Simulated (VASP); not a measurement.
# NiO (Fm-3m) in VASP: a series of runs

Runs on NiO. Level: PBE. Tasks: single point.

All numbers are computed with VASP 6.6.1; they aren't measurements. Logs are shortened: lines on timing, memory, paths and dates and some standing lists are left out, and cuts for length are marked.

### Step 1. The cell of the first run

It takes space group Fm-3m (No. 225, cubic). The conventional cell has a = 4.187 Å, b = 4.187 Å, c = 4.187 Å, α = 90.00°, β = 90.00°, γ = 90.00°. Within 2.8 Å of Ni (site symmetry m-3m) lie 6 O at 2.09 Å. O (site symmetry m-3m) has 6 Ni at 2.09 Å within 2.8 Å.

### Step 2. Single point, PBE (volume scaled by 1.020)

Contents of INCAR:

```
SYSTEM = NiO
PREC = Accurate ; ENCUT = 520
EDIFF = 1E-6 ; ISMEAR = 0
SIGMA = 0.05 ; LREAL = .False.
LASPH = .True. ; NELM = 100
ALGO = Normal ; ISIF = 2
LWAVE = .False. ; LCHARG = .False.
GGA = PE ; NBANDS = 15
```

Contents of KPOINTS:

```
regular mesh
0
Gamma
  14 14 14
  0 0 0
```

Contents of POSCAR:

```
NiO
1.0
    0.0000000000      2.0934029142      2.0934029142
    2.0934029142      0.0000000000      2.0934029142
    2.0934029142      2.0934029142      0.0000000000
Ni O
1 1
Direct
    0.0000000000      0.0000000000      0.0000000000
    0.5000000000      0.5000000000      0.5000000000
```

Potentials or basis: VASP PAW PBE potentials, release 64 (Ni, O).

Run with:

```bash
$ cat potpaw_PBE.64/Ni/POTCAR potpaw_PBE.64/O/POTCAR > POTCAR
$ mpirun -np 1 vasp_std > vasp.out
```

OUTCAR:

```text
SYSTEM = NiO
   PREC = Accurate
   ENCUT = 520
   EDIFF = 1E-6
   ISMEAR = 0
   LREAL = .False.
   LASPH = .True.
   NELM = 100
   ISIF = 2
   GGA = PE

 ion  position               nearest neighbor table
   1  0.000  0.000  0.000-   2 2.09   2 2.09   2 2.09   2 2.09   2 2.09   2 2.09
   2  0.500  0.500  0.500-   1 2.09   1 2.09   1 2.09   1 2.09   1 2.09   1 2.09

  LATTYP: Found a face centered cubic cell.
 ALAT       =     4.1868058284

  Lattice vectors:

 A1 = (   0.0000000000,   2.0934029142,   2.0934029142)
 A2 = (   2.0934029142,   0.0000000000,   2.0934029142)
 A3 = (   2.0934029142,   2.0934029142,   0.0000000000)

Analysis of symmetry for initial positions (statically):
=====================================================================
 Subroutine PRICEL returns:
 Original cell was already a primitive cell.

 Routine SETGRP: Setting up the symmetry group for a
 face centered cubic supercell.

 Subroutine GETGRP returns: Found 48 space group operations
 (whereof 48 operations were pure point group operations)
 out of a pool of 48 trial point group operations.

The static configuration has the point symmetry O_h .

Analysis of symmetry for dynamics (positions and initial velocities):
=====================================================================
 Subroutine PRICEL returns:
 Original cell was already a primitive cell.

 Routine SETGRP: Setting up the symmetry group for a
 face centered cubic supercell.

 Subroutine GETGRP returns: Found 48 space group operations
 (whereof 48 operations were pure point group operations)
 out of a pool of 48 trial point group operations.

The dynamic configuration has the point symmetry O_h .

 Subroutine INISYM returns: Found 48 space group operations
 (whereof 48 operations are pure point group operations),
 and found     1 'primitive' translations

----------------------------------------------------------------------------------------

                                     Primitive cell

  volume of cell :      18.3480

  direct lattice vectors                    reciprocal lattice vectors
     0.000000000  2.093402914  2.093402914    -0.238845564  0.238845564  0.238845564
     2.093402914  0.000000000  2.093402914     0.238845564 -0.238845564  0.238845564
     2.093402914  2.093402914  0.000000000     0.238845564  0.238845564 -0.238845564

  length of vectors
     2.960518793  2.960518793  2.960518793     0.413692652  0.413692652  0.413692652

  position of ions in fractional coordinates (direct lattice)
     0.000000000  0.000000000  0.000000000
     0.500000000  0.500000000  0.500000000

  ion indices of the primitive-cell ions
   primitive index   ion index
                 1           1
                 2           2

----------------------------------------------------------------------------------------

 KPOINTS: regular mesh

Automatic generation of k-mesh.
 Grid dimensions read from file:
 generate k-points for:   14   14   14

 Generating k-lattice:

  Cartesian coordinates                     Fractional coordinates (reciprocal lattice)
    -0.017060397  0.017060397  0.017060397     0.071428571  0.000000000  0.000000000
     0.017060397 -0.017060397  0.017060397     0.000000000  0.071428571  0.000000000
     0.017060397  0.017060397 -0.017060397     0.000000000  0.000000000  0.071428571

  Length of vectors
     0.029549475  0.029549475  0.029549475

  Shift w.r.t. Gamma in fractional coordinates (k-lattice)
     0.000000000  0.000000000  0.000000000

 Subroutine IBZKPT returns following result:
 ===========================================

 Found    104 irreducible k-points:

 Following reciprocal coordinates:
            Coordinates               Weight
  0.000000  0.000000  0.000000      1.000000
  0.071429  0.000000  0.000000      8.000000
  0.142857  0.000000  0.000000      8.000000
  0.214286  0.000000  0.000000      8.000000
  0.285714  0.000000  0.000000      8.000000
  0.357143  0.000000  0.000000      8.000000
[... 16 lines left out ...]
  0.214286  0.142857  0.000000     24.000000
  0.285714  0.142857  0.000000     24.000000
 [... further k-points ...]
   k-points           NKPTS =    104   k-points in BZ     NKDIM =    104   number of bands    NBANDS=     15
   number of dos      NEDOS =    301   number of ions     NIONS =      2
   total plane-waves  NPLWV =  13824
   dimension x,y,z NGX =    24 NGY =   24 NGZ =   24
   dimension x,y,z NGXF=    48 NGYF=   48 NGZF=   48
   ions per type =               1   1
   NGX,Y,Z   is equivalent  to a cutoff of  13.48, 13.48, 13.48 a.u.
   NGXF,Y,Z  is equivalent  to a cutoff of  26.95, 26.95, 26.95 a.u.
 SYSTEM =  NiO
   PREC   = accura    normal or accurate (medium, high low for compatibility)
   ISTART =      0    job   : 0-new  1-cont  2-samecut
   ICHARG =      2    charge: 1-file 2-atom 10-const
   ISPIN  =      1    spin polarized calculation?
   LNONCOLLINEAR =      F non collinear calculations
   LSORBIT =      F    spin-orbit coupling
   LASPH  =      T    aspherical Exc in radial PAW
   ENCUT  =  520.0 eV  38.22 Ry    6.18 a.u.   5.50  5.50  5.50*2*pi/ulx,y,z
   NELM   =    100;   NELMIN=  2; NELMDL= -5     # of ELM steps
   EDIFF  = 0.1E-05   stopping-criterion for ELM
   LREAL  =      F    real-space projection
[... 7 lines left out ...]
   TEBEG  =    0.0;   TEEND  =   0.0 temperature during run
   PSTRESS=    0.0 pullay stress
   NELECT =      16.0000    total number of electrons
   NUPDOWN=      -1.0000    fix difference up-down
   EMIN   =  10.00;   EMAX   =-10.00  energy-range for DOS
   EFERMI =   0.00;   METHOD = LEGACY
   ISMEAR =     0;   SIGMA  =   0.05  broadening in eV -4-tet -1-fermi 0-gaus
   EFERMI_NEDOS =   21; number of points for ismear=-14 and -15
   IALGO  =     38    algorithm
   IMIX   =      4    mixing-type and parameters
     AMIX     =   0.40;   BMIX     =  1.00
     AMIX_MAG =   1.60;   BMIX_MAG =  1.00
  volume/ion in A,a.u.               =       9.17        61.91
  Fermi-wavevector in a.u.,A,eV,Ry     =   1.564055  2.955635 33.283494  2.446268
  Thomas-Fermi vector in A             =   2.666735
   LORBIT       =      0    0 simple, 1 ext, 2 COOP (PROOUT), +10 PAW based schemes
   GGA     = PE    functional components
   LHFCALC =     F    Hartree Fock is set to
   AEXX    =    0.0000 exact exchange contribution
   IVDW    =     0    specifies the selected vdW correction
   LEPSILON=     F    determine dielectric tensor
   LRPA    =     F    only Hartree local field effects (RPA)
 non-spin polarized calculation
 Gauss-broadening in eV      SIGMA  =   0.05
  energy-cutoff  :      520.00
  volume of cell :       18.35
 maximum number of plane-waves:       531
 NGX is ok and might be reduce to    24
   NGX = 11   NGY = 11   NGZ = 11

 number of electron      16.0000007 magnetization

 Free energy of the ion-electron system (eV)
  ---------------------------------------------------
  ext. energy  EPLUGINS =         0.00000000
  ---------------------------------------------------
  free energy    TOTEN  =       -11.37636589 eV

  energy without entropy =      -11.37322576  energy(sigma->0) =      -11.37479583

 E-fermi :   7.7164     XC(G=0): -12.6425

 val. band max:        7.7126424553   @ k =   0.2857   0.0714   0.0000
 cond. band min:       7.7300207392   @ k =   0.3571   0.1429   0.0000
 fundamental gap:      0.0173782840
 Fermi energy:         7.7163919646

 k-point     1 :       0.0000    0.0000    0.0000
  band No.  band energies     occupation
      1     -12.6202      2.00000
      2       4.6808      2.00000
      3       4.6808      2.00000
      4       4.6808      2.00000
      5       5.9218      2.00000
      6       5.9218      2.00000
      7       5.9218      2.00000
      8       6.2397      2.00000
      9       6.2397      2.00000
     10       9.3630      0.00000
     11      25.5901      0.00000
     12      26.8119      0.00000
     13      26.8119      0.00000
     14      26.8119      0.00000
     15      30.2316      0.00000

 k-point     2 :       0.0714    0.0000    0.0000
  band No.  band energies     occupation
      1     -12.5637      2.00000
      2       4.2187      2.00000
      3       4.4174      2.00000
      4       4.4174      2.00000
      5       5.9770      2.00000
      6       5.9770      2.00000
      7       6.0479      2.00000
      8       6.5070      2.00000
      9       6.5070      2.00000
     10       9.7249      0.00000
     11      24.3271      0.00000
     12      26.6329      0.00000
     13      26.6329      0.00000
     14      27.4768      0.00000
     15      29.7789      0.00000

 k-point     3 :       0.1429    0.0000    0.0000
  band No.  band energies     occupation
      1     -12.4015      2.00000
      2       3.2630      2.00000
      3       3.9166      2.00000
      4       3.9166      2.00000
      5       6.0888      2.00000
      6       6.0888      2.00000
      7       6.2282      2.00000
      8       7.0640      2.00000
      9       7.0640      2.00000
     10      10.5767      0.00000
     11      22.5159      0.00000
     12      25.9330      0.00000
     13      25.9330      0.00000
     14      27.8984      0.00000
     15      29.4467      0.00000
[... 343 lines left out ...]
 k-point    23 :       0.2143    0.1429    0.0000
  band No.  band energies     occupation
      1     -12.1643      2.00000
      2       2.1594      2.00000
      3       3.7609      2.00000
      4       3.8509      2.00000
      5       5.7457      2.00000
      6       6.3750      2.00000
      7       6.6460      2.00000
      8       6.8224      2.00000
      9       7.4469      2.00000
     10      11.9247      0.00000
     11      21.8797      0.00000
     12      23.4608      0.00000
     13      24.7434      0.00000
     14      25.6401      0.00000
     15      31.8153      0.00000

 k-point    24 :       0.2857    0.1429    0.0000
  band No.  band energies     occupation
      1     -11.9268      2.00000
      2       1.5307      2.00000
      3       3.2040      2.00000
      4       3.4499      2.00000
      5       5.8775      2.00000
      6       6.5179      2.00000
      7       6.7667      2.00000
      8       7.2568      2.00000
      9       7.9002      0.00000
     10      12.7842      0.00000
     11      20.3917      0.00000
     12      22.2909      0.00000
     13      24.1147      0.00000
     14      26.4612      0.00000
     15      32.0551      0.00000

 [... further k-points ...]

------------------------ aborting loop because EDIFF is reached ----------------------------------------

  FORCE on cell =-STRESS in cart. coord.  units (eV):
  Direction    XX          YY          ZZ          XY          YZ          ZX
  --------------------------------------------------------------------------------------
  -------------------------------------------------------------------------------------
  Total       -0.4210505     -0.4210505     -0.4210505      0.0000000     -0.0000000      0.0000000
  in kB      -36.7668414    -36.7668414    -36.7668414      0.0000000     -0.0000000      0.0000000
  external PRESSURE =     -36.7668414 kB  Pullay stress =       0.0000000 kB

 VOLUME and BASIS-vectors are now :
 -----------------------------------------------------------------------------
  energy-cutoff  :      520.00
  volume of cell :       18.35
      direct lattice vectors                 reciprocal lattice vectors
     0.000000000  2.093402914  2.093402914    -0.238845564  0.238845564  0.238845564
     2.093402914  0.000000000  2.093402914     0.238845564 -0.238845564  0.238845564
     2.093402914  2.093402914  0.000000000     0.238845564  0.238845564 -0.238845564

 POSITION                                       TOTAL-FORCE (eV/Angst)
 -----------------------------------------------------------------------------------
      0.00000      0.00000      0.00000         0.000000      0.000000      0.000000
      2.09340      2.09340      2.09340        -0.000000     -0.000000     -0.000000
 -----------------------------------------------------------------------------------
    total drift:                                0.000000     -0.000000     -0.000000

  FREE ENERGIE OF THE ION-ELECTRON SYSTEM (eV)
  ---------------------------------------------------
  free  energy   TOTEN  =       -11.3763658923 eV

  energy  without entropy=      -11.3732257617  energy(sigma->0) =      -11.37479583
```

It took 22 s on 1 thread of Intel Xeon Platinum 8259CL at 2.50GHz (Skylake/Cascade Lake), shared host; peak memory 0.16 GiB.

Results:

* Free energy: -11.3764 eV
* Pressure: -3.7 GPa
* Band gap on the k mesh: zero (band 8 reaches 9.03 eV, above the bottom of band 9 at 6.24 eV)

Caveat: the run has no spin polarisation; semilocal functionals often make such compounds metallic where correlation or magnetic order opens a gap, which also shifts bond lengths. Spin polarisation is off, so any magnetic state and its effect on volume and gap are missing.

### Step 3. Single point, PBE (volume scaled by 1.040)

Contents of INCAR:

```
ALGO     = Normal         # electronic algorithm
EDIFF    = 1E-6           # SCF threshold, eV
ENCUT    = 520            # plane-wave cutoff, eV
GGA      = PE             # functional
ISIF     = 2              # what is computed and relaxed
ISMEAR   = 0              # smearing method
LASPH    = T              # aspherical terms in the spheres
LCHARG   = F              # write CHGCAR
LREAL    = F              # projectors in reciprocal space
LWAVE    = F              # write WAVECAR
NBANDS   = 15             # bands
NELM     = 100            # most SCF steps
PREC     = Accurate       # precision mode
SIGMA    = 0.05           # smearing width, eV
```

Contents of KPOINTS:

```
k-points
0
Gamma
  14 14 14
```

Contents of POSCAR:

```
NiO
1.0
    0.0000000000      2.1069968205      2.1069968205
    2.1069968205      0.0000000000      2.1069968205
    2.1069968205      2.1069968205      0.0000000000
Ni O
1 1
Direct
    0.0000000000      0.0000000000      0.0000000000
    0.5000000000      0.5000000000      0.5000000000
```

Potentials or basis: VASP PAW PBE potentials, release 64 (Ni, O).

Run with:

```bash
$ cat potpaw_PBE.64/Ni/POTCAR potpaw_PBE.64/O/POTCAR > POTCAR
$ mpirun -np 1 vasp_std > vasp.out
```

Wall time 22 s (1 thread of Intel Xeon Platinum 8259CL at 2.50GHz (Skylake/Cascade Lake), shared host); peak memory 0.15 GiB.

The run converged. Its results:

- Free energy: -11.3643 eV
- Pressure: -7.2 GPa
- Band gap on the k mesh: zero (band 8 reaches 8.71 eV, above the bottom of band 9 at 6.00 eV)

Levels at points of the mesh, in eV from the Fermi level:
```csv
k point,band 4,band 5,band 6,band 7,band 8,band 9,band 10,band 11,band 12,band 13
"(0.00, 0.00, 0.00)",-2.95,-1.73,-1.73,-1.73,-1.43,-1.43,1.55,17.82,18.96,18.96
"(0.50, 0.00, 0.00)",-5.18,-0.95,-0.95,-0.60,1.28,1.28,5.67,9.87,14.10,14.10
"(0.50, 0.50, 0.00)",-4.18,-2.65,-1.06,-0.70,-0.70,-0.59,6.33,10.44,12.42,16.48
```

Caveat: the run has no spin polarisation; semilocal functionals often make such compounds metallic where correlation or magnetic order opens a gap, which also shifts bond lengths. Spin polarisation is off, so any magnetic state and its effect on volume and gap are missing.
